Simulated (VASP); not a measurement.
# Ti8AlC8 (a cell with a defect) in VASP: single point with PBE

Aim: the single point of Ti8AlC8 (a cell with a defect) with PBE.

Everything below comes from runs of VASP 6.6.1. Logs are shortened: lines on timing, memory, paths and dates and some standing lists are left out, and cuts for length are marked.

## (1) The cell of the first run

The cell holds a defect, 17 atoms: a = 6.147 Å, b = 6.147 Å, c = 6.147 Å, α = 60.00°, β = 60.00°, γ = 60.00°.

## (2) Single point, PBE

INCAR reads:

```
PREC     = Accurate       # precision mode
ENCUT    = 520            # plane-wave cutoff, eV
EDIFF    = 1E-6           # SCF threshold, eV
ISMEAR   = -1             # smearing method
SIGMA    = 0.5            # smearing width, eV
LREAL    = False          # projectors in reciprocal space
LASPH    = True           # aspherical terms in the spheres
NELM     = 120            # most SCF steps
ALGO     = Normal         # electronic algorithm
ISIF     = 2              # what is computed and relaxed
LWAVE    = False          # write WAVECAR
LCHARG   = False          # write CHGCAR
GGA      = PE             # functional
NBANDS   = 80             # bands
GGA_COMPAT= False
```

KPOINTS reads:

```
regular mesh
0
Gamma
  4 4 4
```

POSCAR reads:

```
Ti8AlC8
1.0
    0.0000000000      4.3466763700      4.3466763700
    4.3466763700      0.0000000000      4.3466763700
    4.3466763700      4.3466763700      0.0000000000
Ti C Al
8 8 1
Direct
    0.0221269061      0.0235137128     -0.0595423901
    0.0221226500      0.0235046254      0.5112828310
    0.0035715795      0.5060918533     -0.0061376780
    0.0221232252      0.4527071566      0.5112815657
    0.5047032061      0.0049588463     -0.0061365277
    0.4513070063      0.0235079613      0.5112960595
    0.5047056218      0.5060926586     -0.0061364127
    0.5047109132      0.5060951892      0.4927189921
    0.2581135342      0.2595028716      0.2324937295
    0.2581156048      0.2595063225      0.7472783165
    0.2592369213      0.7542038378      0.2419743065
    0.2581142244      0.7447152087      0.7472771662
    0.7528108195      0.2606354611      0.2419685549
    0.7433328882      0.2595048271      0.7472724499
    0.7528132351      0.7541947504      0.2419728111
    0.7528074836      0.7542078639      0.7483854842
   -0.1205848919     -0.1191750791      0.3685555039
```

Potentials or basis: VASP PAW PBE potentials, release 64 (Ti_sv, C, Al).

The run is started by

```console
cat potpaw_PBE.64/Ti_sv/POTCAR potpaw_PBE.64/C/POTCAR potpaw_PBE.64/Al/POTCAR > POTCAR
mpirun -np 1 vasp_std > vasp.out
```

OUTCAR:

```text
PREC = Accurate
   ENCUT = 520
   EDIFF = 1E-6
   ISMEAR = -1
   LREAL = False
   LASPH = True
   NELM = 120
   ISIF = 2
   GGA = PE

 ion  position               nearest neighbor table
   1  0.022  0.024  0.940-  14 2.07  12 2.07  10 2.07  17 2.15  11 2.35  13 2.35  15 2.35   6 2.64
                             2 2.64   4 2.64
   2  0.022  0.024  0.511-  12 2.07   9 2.07  14 2.07  17 2.15  11 2.35  16 2.35  13 2.35   1 2.64
                             6 2.64   4 2.64
   3  0.004  0.506  0.994-  12 2.14  10 2.14   9 2.14  15 2.16  13 2.16  16 2.16
   4  0.022  0.453  0.511-  10 2.07   9 2.07  14 2.07  17 2.15  16 2.35  11 2.35  15 2.35   1 2.64
                             6 2.64   2 2.64
   5  0.505  0.005  0.994-  10 2.14   9 2.14  14 2.14  15 2.16  11 2.16  16 2.16
   6  0.451  0.024  0.511-  10 2.07  12 2.07   9 2.07  17 2.15  16 2.35  13 2.35  15 2.35   1 2.64
                             4 2.64   2 2.64
   7  0.505  0.506  0.994-  12 2.14  14 2.14   9 2.14  13 2.16  16 2.16  11 2.16
   8  0.505  0.506  0.493-  14 2.14  12 2.14  10 2.14  15 2.16  13 2.16  11 2.16
   9  0.258  0.260  0.232-   2 2.07   4 2.07   6 2.07   3 2.14   5 2.14   7 2.14
  10  0.258  0.260  0.747-   6 2.07   1 2.07   4 2.07   3 2.14   5 2.14   8 2.14
  11  0.259  0.754  0.242-  17 1.91   8 2.16   5 2.16   7 2.16   2 2.35   4 2.35   1 2.35
  12  0.258  0.745  0.747-   1 2.07   2 2.07   6 2.07   3 2.14   7 2.14   8 2.14
  13  0.753  0.261  0.242-  17 1.91   8 2.16   7 2.16   3 2.16   2 2.35   6 2.35   1 2.35
  14  0.743  0.260  0.747-   1 2.07   2 2.07   4 2.07   5 2.14   8 2.14   7 2.14
  15  0.753  0.754  0.242-  17 1.91   8 2.16   3 2.16   5 2.16   4 2.35   1 2.35   6 2.35
  16  0.753  0.754  0.748-  17 1.91   7 2.16   5 2.16   3 2.16   6 2.35   4 2.35   2 2.35
  17  0.879  0.881  0.369-  13 1.91  15 1.91  11 1.91  16 1.91   1 2.15   6 2.15   2 2.15   4 2.15

  LATTYP: Found a face centered cubic cell.
 ALAT       =     8.6933527400

  Lattice vectors:

 A1 = (   0.0000000000,   4.3466763700,   4.3466763700)
 A2 = (   4.3466763700,   0.0000000000,   4.3466763700)
 A3 = (   4.3466763700,   4.3466763700,   0.0000000000)

Analysis of symmetry for initial positions (statically):
=====================================================================
 Subroutine PRICEL returns:
 Original cell was already a primitive cell.

 Routine SETGRP: Setting up the symmetry group for a
 face centered cubic supercell.

 Subroutine GETGRP returns: Found  1 space group operations
 (whereof  1 operations were pure point group operations)
 out of a pool of 48 trial point group operations.

The static configuration has the point symmetry C_1 .

Analysis of symmetry for dynamics (positions and initial velocities):
=====================================================================
 Subroutine PRICEL returns:
 Original cell was already a primitive cell.

 Routine SETGRP: Setting up the symmetry group for a
 face centered cubic supercell.
[... 149 lines left out ...]
   EFERMI =   0.00;   METHOD = LEGACY
   ISMEAR =    -1;   SIGMA  =   0.50  broadening in eV -4-tet -1-fermi 0-gaus
   EFERMI_NEDOS =   21; number of points for ismear=-14 and -15
   IALGO  =     38    algorithm
   IMIX   =      4    mixing-type and parameters
     AMIX     =   0.40;   BMIX     =  1.00
     AMIX_MAG =   1.60;   BMIX_MAG =  1.00
  volume/ion in A,a.u.               =       9.66        65.20
  Fermi-wavevector in a.u.,A,eV,Ry     =   1.518208  2.868997 31.360826  2.304956
  Thomas-Fermi vector in A             =   2.627360
   LORBIT       =      0    0 simple, 1 ext, 2 COOP (PROOUT), +10 PAW based schemes
   GGA     = PE    functional components
   LHFCALC =     F    Hartree Fock is set to
   AEXX    =    0.0000 exact exchange contribution
   IVDW    =     0    specifies the selected vdW correction
   LEPSILON=     F    determine dielectric tensor
   LRPA    =     F    only Hartree local field effects (RPA)
 non-spin polarized calculation
  energy-cutoff  :      520.00
  volume of cell :      164.25
 maximum number of plane-waves:      4477
 NGX is ok and might be reduce to    48

 number of electron     131.0000008 magnetization

 Free energy of the ion-electron system (eV)
  ---------------------------------------------------
  ext. energy  EPLUGINS =         0.00000000
  ---------------------------------------------------
  free energy    TOTEN  =      -147.44654187 eV

  energy without entropy =     -142.77977504  energy(sigma->0) =     -145.11315846

 E-fermi :  10.4016     XC(G=0): -12.8770

 val. band max:       10.2688921268   @ k =   0.0000   0.2500   0.0000
 cond. band min:      10.5693668893   @ k =   0.5000   0.2500  -0.2500
 fundamental gap:      0.3004747626
 Fermi energy:        10.4015839406

 k-point     1 :       0.0000    0.0000    0.0000
  band No.  band energies     occupation
      1     -46.2491      2.00000
      2     -46.1961      2.00000
      3     -46.1960      2.00000
      4     -46.1960      2.00000
      5     -46.0610      2.00000
      6     -45.9314      2.00000
[... 1909 lines left out ...]
     76      12.7988      0.01641
     77      13.0059      0.01088

 [... further k-points ...]

 [bands above 77 left out]

------------------------ aborting loop because EDIFF is reached ----------------------------------------

  FORCE on cell =-STRESS in cart. coord.  units (eV):
  Direction    XX          YY          ZZ          XY          YZ          ZX
  --------------------------------------------------------------------------------------
  -------------------------------------------------------------------------------------
  Total       29.8987566     29.8975779     29.8983576      0.0001456     -0.0009536     -0.0023374
  in kB      291.6498754    291.6383781    291.6459838      0.0014207     -0.0093020     -0.0228000
  external PRESSURE =     291.6447458 kB  Pullay stress =       0.0000000 kB

 VOLUME and BASIS-vectors are now :
 -----------------------------------------------------------------------------
  energy-cutoff  :      520.00
  volume of cell :      164.25
      direct lattice vectors                 reciprocal lattice vectors
     0.000000000  4.346676370  4.346676370    -0.115030418  0.115030418  0.115030418
     4.346676370  0.000000000  4.346676370     0.115030418 -0.115030418  0.115030418
     4.346676370  4.346676370  0.000000000     0.115030418  0.115030418 -0.115030418

 POSITION                                       TOTAL-FORCE (eV/Angst)
 -----------------------------------------------------------------------------------
      4.19007      4.18404      0.19838        -0.018284     -0.018396      0.018664
      2.32455      2.31854      0.19833         0.018489      0.018401      0.018689
      6.51982      4.33552      2.21534         0.001792     -0.002261     -0.002364
      4.19015      2.31854      2.06393        -0.018389      0.018331     -0.018574
      4.34156      6.51378      2.21534        -0.002225      0.002016     -0.002229
      2.32462      4.18412      2.06387         0.018188     -0.018903     -0.018167
[... 9 lines left out ...]
      6.53129      6.52520      6.55051         0.003944      0.004319     -0.003584
      5.43065      5.42452      7.65119         0.000154      0.000976     -0.000684
 -----------------------------------------------------------------------------------
    total drift:                                0.000102      0.000302      0.000057

  FREE ENERGIE OF THE ION-ELECTRON SYSTEM (eV)
  ---------------------------------------------------
  free  energy   TOTEN  =      -147.4465418698 eV

  energy  without entropy=     -142.7797750449  energy(sigma->0) =     -145.11315846
```

stdout:

```text
POSCAR found type information on POSCAR TiC Al
 POSCAR found :  3 types and      17 ions
 scaLAPACK will be used
 -----------------------------------------------------------------------------
|                                                                             |
|                                                                             |
|     You have a (more or less) 'large supercell' and for larger cells it     |
|     might be more efficient to use real-space projection operators.         |
|     Therefore, try LREAL= Auto in the INCAR file.                           |
|     Mind: For very accurate calculation, you might also keep the            |
|     reciprocal projection scheme (i.e. LREAL=.FALSE.).                      |
|                                                                             |
 -----------------------------------------------------------------------------

 LDA part: xc-table for (Slater+PW92), standard interpolation
 POSCAR, INCAR and KPOINTS ok, starting setup
 FFT: planning ... GRIDC
 FFT: planning ... GRID_SOFT
 FFT: planning ... GRID
 WAVECAR not read
 entering main loop
```

Wall time 15 min (1 thread of Oxide Virtual Turin-like, shared host); peak memory 0.52 GiB.

What came out:

```
Free energy            : -147.4465 eV
Pressure               : 29.2 GPa
Largest force          : 0.032 eV/Å
Band gap on the k mesh : zero (an odd number of electrons rules out a gap without spin polarisation)
```

Forces on the atoms (eV/Å):
```
Ti  -0.018 -0.018  0.019
Ti   0.018  0.018  0.019
Ti   0.002 -0.002 -0.002
Ti  -0.018  0.018 -0.019
Ti  -0.002  0.002 -0.002
Ti   0.018 -0.019 -0.018
Ti   0.002  0.002  0.002
Ti  -0.002 -0.002  0.001
C    0.002  0.002 -0.001
C   -0.002 -0.002 -0.001
C   -0.004  0.004  0.004
C    0.001 -0.002  0.002
C    0.004 -0.004  0.004
C   -0.001  0.001  0.002
C   -0.004 -0.004 -0.003
C    0.004  0.004 -0.004
Al   0.000  0.001 -0.001
```

Levels at points of the mesh, in eV from the Fermi level:
```tsv
k point	band 61	band 62	band 63	band 64	band 65	band 66	band 67	band 68	band 69	band 70
(0.00, 0.00, 0.00)	-1.42	-0.52	-0.52	-0.52	0.34	0.34	0.34	0.56	0.56	0.56
(0.50, 0.00, 0.00)	-1.99	-1.82	-1.71	-1.71	-0.40	0.48	0.48	1.17	1.31	1.31
(0.00, 0.50, 0.00)	-1.99	-1.82	-1.71	-1.71	-0.40	0.48	0.48	1.17	1.31	1.31
(0.00, 0.00, 0.50)	-1.99	-1.82	-1.71	-1.71	-0.40	0.48	0.48	1.17	1.31	1.31
(0.50, 0.50, 0.50)	-1.99	-1.82	-1.71	-1.71	-0.40	0.48	0.48	1.17	1.31	1.31
(0.50, 0.50, 0.00)	-1.34	-1.26	-1.26	-0.69	-0.69	-0.66	0.87	1.02	1.29	1.29
(0.00, 0.50, 0.50)	-1.34	-1.26	-1.26	-0.69	-0.69	-0.66	0.87	1.02	1.29	1.29
(0.50, 0.00, 0.50)	-1.34	-1.26	-1.26	-0.69	-0.69	-0.66	0.87	1.02	1.29	1.29
```

Caveat: so wide a smearing shifts energies and pressures; an odd number of electrons without spin polarisation forces a metal; a magnetic or distorted state may lie lower.

The gap in the log of VASP goes by the Fermi energy; the results here count the filled bands.